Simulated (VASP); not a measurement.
# Li16TeS7 (a cell with a defect) in VASP: further runs

Li16TeS7 (a cell with a defect) is run at these levels: PBE; tasks: electric field gradients.

All numbers are computed with VASP 6.6.1; they aren't measurements. Logs are shortened: lines on timing, memory, paths and dates and some standing lists are left out, and cuts for length are marked.

## Step 1: The cell of the first run

The cell holds a defect, 24 atoms: a = 8.019 Å, b = 8.019 Å, c = 8.019 Å, α = 60.00°, β = 60.00°, γ = 60.00°.

## Step 2: Electric field gradients, PBE

The input, INCAR:

```
PREC = Accurate ; ENCUT = 650
EDIFF = 1E-8 ; ISMEAR = -1
SIGMA = 0.01 ; LREAL = F
LASPH = T ; NELM = 120
ALGO = Normal ; ISIF = 2
LWAVE = F ; LCHARG = F
GGA = PE ; LEFG = T
NBANDS = 66 ; GGA_COMPAT = F
```

The input, KPOINTS:

```
Automatic mesh
0
Gamma
  3 3 3
```

The input, POSCAR:

```
Li16TeS7
1.0
    0.0000000000      5.6703356858      5.6703356858
    5.6703356858      0.0000000000      5.6703356858
    5.6703356858      5.6703356858      0.0000000000
Li Te S
16 1 7
Direct
    0.3750000000      0.3750000000      0.3750000000
    0.3750000000      0.3750000000      0.8750000000
    0.3750000000      0.8750000000      0.3750000000
    0.3750000000      0.8750000000      0.8750000000
    0.8750000000      0.3750000000      0.3750000000
    0.8750000000      0.3750000000      0.8750000000
    0.8750000000      0.8750000000      0.3750000000
    0.8750000000      0.8750000000      0.8750000000
    0.1250000000      0.1250000000      0.1250000000
    0.1250000000      0.1250000000      0.6250000000
    0.1250000000      0.6250000000      0.1250000000
    0.1250000000      0.6250000000      0.6250000000
    0.6250000000      0.1250000000      0.1250000000
    0.6250000000      0.1250000000      0.6250000000
    0.6250000000      0.6250000000      0.1250000000
    0.6250000000      0.6250000000      0.6250000000
    0.0000000000      0.0000000000      0.0000000000
    0.0000000000      0.0000000000      0.5000000000
    0.0000000000      0.5000000000      0.0000000000
    0.0000000000      0.5000000000      0.5000000000
    0.5000000000      0.0000000000      0.0000000000
    0.5000000000      0.0000000000      0.5000000000
    0.5000000000      0.5000000000      0.0000000000
    0.5000000000      0.5000000000      0.5000000000
```

Potentials or basis: VASP PAW PBE potentials, release 64 (Li_sv, Te, S).

Started as:

```sh
cat potpaw_PBE.64/Li_sv/POTCAR potpaw_PBE.64/Te/POTCAR potpaw_PBE.64/S/POTCAR > POTCAR
mpirun -np 1 vasp_std > vasp.out
```

OUTCAR:

```text
PREC = Accurate
   ENCUT = 650
   EDIFF = 1E-8
   ISMEAR = -1
   LREAL = F
   LASPH = T
   NELM = 120
   ISIF = 2
   GGA = PE

 ion  position               nearest neighbor table
   1  0.375  0.375  0.375-  23 2.46  24 2.46  20 2.46  22 2.46
   2  0.375  0.375  0.875-  23 2.46  24 2.46  19 2.46  21 2.46
   3  0.375  0.875  0.375-  21 2.46  22 2.46  18 2.46  24 2.46
   4  0.375  0.875  0.875-  21 2.46  22 2.46  17 2.46  23 2.46
   5  0.875  0.375  0.375-  19 2.46  20 2.46  18 2.46  24 2.46
   6  0.875  0.375  0.875-  19 2.46  20 2.46  17 2.46  23 2.46
[... 8 lines left out ...]
  15  0.625  0.625  0.125-  23 2.46  24 2.46  19 2.46  21 2.46
  16  0.625  0.625  0.625-  23 2.46  24 2.46  20 2.46  22 2.46
  17  0.000  0.000  0.000-   7 2.46   8 2.46   9 2.46  10 2.46   4 2.46   6 2.46  11 2.46  13 2.46
[... 11 lines left out ...]
  23  0.500  0.500  0.000-   1 2.46   2 2.46  15 2.46  16 2.46  11 2.46  13 2.46   4 2.46   6 2.46

  24  0.500  0.500  0.500-   1 2.46   2 2.46  15 2.46  16 2.46  12 2.46  14 2.46   3 2.46   5 2.46

  LATTYP: Found a face centered cubic cell.
 ALAT       =    11.3406713716

  Lattice vectors:

 A1 = (   0.0000000000,   5.6703356858,   5.6703356858)
 A2 = (   5.6703356858,   0.0000000000,   5.6703356858)
 A3 = (   5.6703356858,   5.6703356858,   0.0000000000)

Analysis of symmetry for initial positions (statically):
=====================================================================
 Subroutine PRICEL returns:
 Original cell was already a primitive cell.

 Routine SETGRP: Setting up the symmetry group for a
 face centered cubic supercell.

 Subroutine GETGRP returns: Found 48 space group operations
 (whereof 48 operations were pure point group operations)
 out of a pool of 48 trial point group operations.

The static configuration has the point symmetry O_h .

Analysis of symmetry for dynamics (positions and initial velocities):
=====================================================================
 Subroutine PRICEL returns:
 Original cell was already a primitive cell.

 Routine SETGRP: Setting up the symmetry group for a
 face centered cubic supercell.

 Subroutine GETGRP returns: Found 48 space group operations
 (whereof 48 operations were pure point group operations)
 out of a pool of 48 trial point group operations.

The dynamic configuration has the point symmetry O_h .

 Subroutine INISYM returns: Found 48 space group operations
 (whereof 48 operations are pure point group operations),
 and found     1 'primitive' translations

----------------------------------------------------------------------------------------

                                     Primitive cell

  volume of cell :     364.6333

  direct lattice vectors                    reciprocal lattice vectors
     0.000000000  5.670335686  5.670335686    -0.088178201  0.088178201  0.088178201
     5.670335686  0.000000000  5.670335686     0.088178201 -0.088178201  0.088178201
     5.670335686  5.670335686  0.000000000     0.088178201  0.088178201 -0.088178201

  length of vectors
     8.019065630  8.019065630  8.019065630     0.152729124  0.152729124  0.152729124

  position of ions in fractional coordinates (direct lattice)
     0.375000000  0.375000000  0.375000000
     0.375000000  0.375000000  0.875000000
     0.375000000  0.875000000  0.375000000
     0.375000000  0.875000000  0.875000000
     0.875000000  0.375000000  0.375000000
     0.875000000  0.375000000  0.875000000
[... 16 lines left out ...]
     0.500000000  0.500000000  0.000000000
     0.500000000  0.500000000  0.500000000

  ion indices of the primitive-cell ions
   primitive index   ion index
                 1           1
                 2           2
                 3           3
                 4           4
                 5           5
                 6           6
[... 16 lines left out ...]
                23          23
                24          24

----------------------------------------------------------------------------------------

 KPOINTS: Automatic mesh
[... 53 lines left out ...]
   ISIF   =      2    stress and relaxation
   ISYM   =      2    0-nonsym 1-usesym 2-fastsym
   POTIM  = 0.5000    time-step for ionic-motion
   TEBEG  =    0.0;   TEEND  =   0.0 temperature during run
   PSTRESS=    0.0 pullay stress
   NELECT =      96.0000    total number of electrons
   NUPDOWN=      -1.0000    fix difference up-down
   EMIN   =  10.00;   EMAX   =-10.00  energy-range for DOS
   EFERMI =   0.00;   METHOD = LEGACY
   ISMEAR =    -1;   SIGMA  =   0.01  broadening in eV -4-tet -1-fermi 0-gaus
   EFERMI_NEDOS =   21; number of points for ismear=-14 and -15
   IALGO  =     38    algorithm
   IMIX   =      4    mixing-type and parameters
     AMIX     =   0.40;   BMIX     =  1.00
     AMIX_MAG =   1.60;   BMIX_MAG =  1.00
  volume/ion in A,a.u.               =      15.19       102.53
  Fermi-wavevector in a.u.,A,eV,Ry     =   1.049252  1.982799 14.979059  1.100930
  Thomas-Fermi vector in A             =   2.184207
   LORBIT       =      0    0 simple, 1 ext, 2 COOP (PROOUT), +10 PAW based schemes
   GGA     = PE    functional components
   LHFCALC =     F    Hartree Fock is set to
   AEXX    =    0.0000 exact exchange contribution
   IVDW    =     0    specifies the selected vdW correction
   LEPSILON=     F    determine dielectric tensor
   LRPA    =     F    only Hartree local field effects (RPA)
 non-spin polarized calculation
  energy-cutoff  :      650.00
  volume of cell :      364.63
 maximum number of plane-waves:     13736
 NGX is ok and might be reduce to    70

 number of electron      95.9999958 magnetization

 Free energy of the ion-electron system (eV)
  ---------------------------------------------------
  ext. energy  EPLUGINS =         0.00000000
  ---------------------------------------------------
  free energy    TOTEN  =       -92.71922859 eV

  energy without entropy =      -92.71922859  energy(sigma->0) =      -92.71922859

 E-fermi :   2.3691     XC(G=0):  -8.6929

 val. band max:        2.1079117341   @ k =   0.0000   0.0000   0.0000
 cond. band min:       5.1122630855   @ k =   0.0000   0.0000   0.0000
 fundamental gap:      3.0043513514
 Fermi energy:         2.3691299430

 k-point     1 :       0.0000    0.0000    0.0000
  band No.  band energies     occupation
      1     -42.2238      2.00000
      2     -42.2126      2.00000
      3     -42.2126      2.00000
      4     -42.2126      2.00000
      5     -42.2044      2.00000
      6     -42.2044      2.00000
[... 241 lines left out ...]
     59       8.8405      0.00000
     60       8.9943      0.00000
 [bands above 60 left out]

------------------------ aborting loop because EDIFF is reached ----------------------------------------

  FORCE on cell =-STRESS in cart. coord.  units (eV):
  Direction    XX          YY          ZZ          XY          YZ          ZX
  --------------------------------------------------------------------------------------
  -------------------------------------------------------------------------------------
  Total        8.2895865      8.2895865      8.2895865      0.0000000      0.0000000      0.0000000
  in kB       36.4239586     36.4239586     36.4239586      0.0000000      0.0000000      0.0000000
  external PRESSURE =      36.4239586 kB  Pullay stress =       0.0000000 kB

 VOLUME and BASIS-vectors are now :
 -----------------------------------------------------------------------------
  energy-cutoff  :      650.00
  volume of cell :      364.63
      direct lattice vectors                 reciprocal lattice vectors
     0.000000000  5.670335686  5.670335686    -0.088178201  0.088178201  0.088178201
     5.670335686  0.000000000  5.670335686     0.088178201 -0.088178201  0.088178201
     5.670335686  5.670335686  0.000000000     0.088178201  0.088178201 -0.088178201

 POSITION                                       TOTAL-FORCE (eV/Angst)
 -----------------------------------------------------------------------------------
      4.25275      4.25275      4.25275        -0.002165     -0.002165     -0.002165
      7.08792      7.08792      4.25275         0.002165      0.002165     -0.002165
      7.08792      4.25275      7.08792         0.002165     -0.002165      0.002165
      9.92309      7.08792      7.08792        -0.580888      0.580888      0.580888
      4.25275      7.08792      7.08792        -0.002165      0.002165      0.002165
      7.08792      9.92309      7.08792         0.580888     -0.580888      0.580888
[... 16 lines left out ...]
      2.83517      2.83517      5.67034         0.000000     -0.000000      0.000000
      5.67034      5.67034      5.67034         0.000000     -0.000000      0.000000
 -----------------------------------------------------------------------------------
    total drift:                                0.000000      0.000000      0.000000

  FREE ENERGIE OF THE ION-ELECTRON SYSTEM (eV)
  ---------------------------------------------------
  free  energy   TOTEN  =       -92.7192285943 eV

  energy  without entropy=      -92.7192285943  energy(sigma->0) =      -92.71922859

 Electric field gradients (V/A^2)
---------------------------------------------------------------------
 ion       V_xx      V_yy      V_zz      V_xy      V_xz      V_yz
---------------------------------------------------------------------
   1       0.000    -0.000    -0.000    -0.004    -0.004    -0.004
   2      -0.000    -0.000     0.000    -0.004     0.002     0.002
   3      -0.000     0.000    -0.000     0.002    -0.004     0.002
   4      -0.000     0.000     0.000    -0.306    -0.306     0.304
   5       0.000    -0.000    -0.000     0.002     0.002    -0.004
   6       0.000    -0.000     0.000    -0.306     0.304    -0.306
[... 16 lines left out ...]
  23       0.533     0.533    -1.066    -0.623    -0.000    -0.000
  24       0.000    -0.000     0.000    -0.000    -0.000    -0.000
---------------------------------------------------------------------

 Electric field gradients after diagonalization (V/A^2)
 (convention: |V_zz| > |V_xx| > |V_yy|)
----------------------------------------------------------------------
 ion       V_xx      V_yy      V_zz     asymmetry (V_yy - V_xx)/ V_zz
----------------------------------------------------------------------
   1       0.004     0.004    -0.008       0.000
   2       0.004     0.002    -0.006       0.453
   3       0.004     0.002    -0.006       0.453
   4      -0.307    -0.304     0.611       0.004
   5       0.004     0.002    -0.006       0.453
   6      -0.307    -0.304     0.611       0.004
[... 16 lines left out ...]
  23      -1.066    -0.090     1.156       0.844
  24       0.000     0.000    -0.000       0.000
----------------------------------------------------------------------

           NMR quadrupolar parameters

 Cq : quadrupolar parameter    Cq=e*Q*V_zz/h
 eta: asymmetry parameters     (V_yy - V_xx)/ V_zz
 Q  : nuclear electric quadrupole moment in mb (millibarn)
----------------------------------------------------------------------
 ion       Cq(MHz)       eta       Q (mb)
----------------------------------------------------------------------
   1      -0.000       0.000       1.000
   2      -0.000       0.453       1.000
   3      -0.000       0.453       1.000
   4       0.001       0.004       1.000
   5      -0.000       0.453       1.000
   6       0.001       0.004       1.000
[... 16 lines left out ...]
  23       0.003       0.844       1.000
  24      -0.000       0.000       1.000
----------------------------------------------------------------------
```

Run time: 6.8 min. Hardware: 1 thread of Intel Xeon 8481C, shared host; peak memory 0.7 GiB.

What came out:

```
Free energy                             : -92.7192 eV
Pressure                                : 3.6 GPa
Largest force                           : 1.006 eV/Å
Band gap on the k mesh                  : 3.00 eV
Largest electric field gradient by atom : Li -0.0, +0.6 (each value once); Te +0.0; S +1.2, +0.0 (each value once) V/Å²
```

Forces in eV/Å, atoms in the order of the input:
```
Li  -0.002 -0.002 -0.002
Li   0.002  0.002 -0.002
Li   0.002 -0.002  0.002
Li  -0.581  0.581  0.581
Li  -0.002  0.002  0.002
Li   0.581 -0.581  0.581
Li   0.581  0.581 -0.581
Li  -0.581 -0.581 -0.581
Li   0.581  0.581  0.581
Li  -0.581 -0.581  0.581
Li  -0.581  0.581 -0.581
Li   0.002 -0.002 -0.002
Li   0.581 -0.581 -0.581
Li  -0.002  0.002 -0.002
Li  -0.002 -0.002  0.002
Li   0.002  0.002  0.002
Te   0.000  0.000  0.000
S    0.000  0.000  0.000
S    0.000  0.000  0.000
S    0.000  0.000  0.000
S    0.000  0.000  0.000
S    0.000  0.000  0.000
S    0.000  0.000  0.000
S    0.000  0.000  0.000
```

Levels at points of the mesh, in eV from the valence-band top:
```
           k point  band 46  band 47  band 48  band 49  band 50  band 51
(0.00, 0.00, 0.00)     0.00     0.00     0.00     3.00     3.00     3.35
```

Electric field gradients, principal values (V/Å²):
```
 atom   least  middle  greatest (by size)
 1 Li   0.004   0.004              -0.008
 2 Li   0.002   0.004              -0.006
 3 Li   0.002   0.004              -0.006
 4 Li  -0.304  -0.307               0.611
 5 Li   0.002   0.004              -0.006
 6 Li  -0.304  -0.307               0.611
 7 Li  -0.304  -0.307               0.611
 8 Li  -0.304  -0.304               0.608
 9 Li  -0.304  -0.304               0.608
10 Li  -0.304  -0.307               0.611
11 Li  -0.304  -0.307               0.611
12 Li   0.002   0.004              -0.006
13 Li  -0.304  -0.307               0.611
14 Li   0.002   0.004              -0.006
15 Li   0.002   0.004              -0.006
16 Li   0.004   0.004              -0.008
17 Te   0.000   0.000               0.000
 18 S  -0.090  -1.066               1.156
 19 S  -0.090  -1.066               1.156
 20 S  -0.090  -1.066               1.156
 21 S  -0.090  -1.066               1.156
 22 S  -0.090  -1.066               1.156
 23 S  -0.090  -1.066               1.156
 24 S   0.000   0.000               0.000
```

Caveat: without QUAD_EFG the Cq values of the log hold for a quadrupole moment of 1 mb, not for the nuclei; spin-orbit coupling is left out, which moves the levels of the heavy elements.

(Part 1 of 2 ends here.)
